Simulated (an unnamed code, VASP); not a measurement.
# GaAs in VASP and in the unnamed code

```
CELL_PARAMETERS angstrom
0.00000 2.62627 2.62627
2.62627 0.00000 2.62627
2.62627 2.62627 0.00000
ATOMIC_POSITIONS crystal
Ga 0.50000 0.50000 0.50000
As 0.00000 0.00000 0.00000
```

Alike in both runs: task single point; functional PBE; k mesh 6 × 6 × 6; occupations gaussian, width 0.1 eV; no spin polarisation.

|  | VASP | unnamed code |
| --- | --- | --- |
| version | VASP 6.6.1 | unnamed code |
| potentials or method | VASP PAW PBE potentials, release 64 (Ga_d, As) | scalar-relativistic, plane waves, PAW |
| plane-wave cutoff (eV) | 500 | 420 |
| valence electrons in the cell | 18 | 28 |

```tsv
	VASP	unnamed code	unnamed code less VASP
gap on the k mesh at the Fermi level (eV)	none	none	-
pressure (GPa)	6.6	6.4	-0.24
```

A gap of «none» marks a metal or a gap that the smearing closes. With one functional, cell and mesh, what is left measures potentials, basis and numerics. VASP's potentials hold 18 valence electrons a cell and the unnamed code's 28, so a difference there can come from the potentials and not from the codes.
